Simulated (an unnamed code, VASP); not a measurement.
## Two plane-wave programs on YAs2

Contents of INCAR:

```
SYSTEM = YAs2
PREC     = Accurate       ! precision mode
ENCUT    = 600            ! plane-wave cutoff, eV
EDIFF    = 1E-6           ! SCF threshold, eV
ISMEAR   = 0              ! smearing method
SIGMA    = 0.1            ! smearing width, eV
LREAL    = .False.        ! projectors in reciprocal space
LASPH    = .True.         ! aspherical terms in the spheres
NELM     = 100            ! most SCF steps
ALGO     = Normal         ! electronic algorithm
ISIF     = 3              ! what is computed and relaxed
LWAVE    = .False.        ! write WAVECAR
LCHARG   = .False.        ! write CHGCAR
GGA      = PE             ! functional
IBRION   = 2              ! ionic algorithm
NSW      = 90             ! ionic steps
EDIFFG   = -0.04          ! ionic threshold
```

Contents of KPOINTS:

```
Automatic mesh
0
Gamma
  4 4 4
  0 0 0
```

File POSCAR:

```
YAs2
1.0
    6.0866020710      0.0000000000      0.0000000000
    0.0000000000      6.0866020710      0.0000000000
    0.0000000000      0.0000000000      3.9203864885
Y As
2 4
Direct
    0.0000000000      0.0000000000      0.0000000000
    0.5000000000      0.5000000000      0.5000000000
    0.3060000000      0.3060000000      0.0000000000
    0.1940000000      0.8060000000      0.5000000000
    0.6940000000      0.6940000000      0.0000000000
    0.8060000000      0.1940000000      0.5000000000
```

Input for the unnamed code:

```yaml
crystal:
  lattice:
    - [6.086602071, 0.0, 0.0]
    - [0.0, 6.086602071, 0.0]
    - [0.0, 0.0, 3.9203864885]
  atoms:
    - { symbol: "Y", position: [0.0, 0.0, 0.0] }
    - { symbol: "Y", position: [0.5, 0.5, 0.5] }
    - { symbol: As, position: [0.306, 0.306, 0.0] }
    - { symbol: As, position: [0.194, 0.806, 0.5] }
    - { symbol: As, position: [0.694, 0.694, 0.0] }
    - { symbol: As, position: [0.806, 0.194, 0.5] }
basis:
  ecutwfc: 420
kpoints:
  mp_grid: { grid: [4, 4, 4] }
hamiltonian:
  xc: pbe
scf:
  occupations: { method: gaussian, width: 0.1 }
  lower_state_search: "off"
output:
  forces: true
  stress: true
  eigenvalues: true
relax:
  adjacent_minimum: "off"
  f_tol: 0.04
  max_steps: 70
  cell: { stress_tol: 0.4 }
```

Alike in both runs: task relaxation of cell and atoms; functional PBE; k mesh 4 × 4 × 4; occupations gaussian, width 0.1 eV; no spin polarisation.

|  | VASP | unnamed code |
| --- | --- | --- |
| version | VASP 6.6.1 | unnamed code |
| potentials or method | VASP PAW PBE potentials, release 64 (Y_sv, As), cutoff 600 eV | scalar-relativistic, plane waves, PAW |
| valence electrons in the cell | 42 | 82 |

VASP gave:

- gap on the k mesh at the Fermi level, each at its own relaxed structure (eV): none
- relaxed volume (Å³/atom): 31.43
- relaxed cell length with the largest relative difference (Å): 3.975

Estimate the unnamed code's values.

gap on the k mesh at the Fermi level, each at its own relaxed structure (eV): none; relaxed volume (Å³/atom): 31.39; relaxed cell length with the largest relative difference (Å): 3.981.

A gap of «none» marks a metal or a gap that the smearing closes. VASP's potentials hold 42 valence electrons a cell and the unnamed code's 82, so a difference there can come from the potentials and not from the codes.

The k mesh is coarse, so the values compare programs but aren't converged. Noted on VASP's run: the volume moved by over 15 %.

Cost of the runs:

- unnamed code: 111 s of wall time on 1 thread of an Intel Xeon Platinum 8259CL (Skylake/Cascade Lake), started by `dft run input.yaml --threads 1 --pin off --max-ram 2560MiB --backend cpu --events-out ev --progress --plain --runs-dir out`.

Each time is that of a single run on a host shared with other jobs, which can slow it. The unnamed code's time covers its whole relaxation, of 8 steps. The unnamed code was a development build. These times show the scale of the cost.
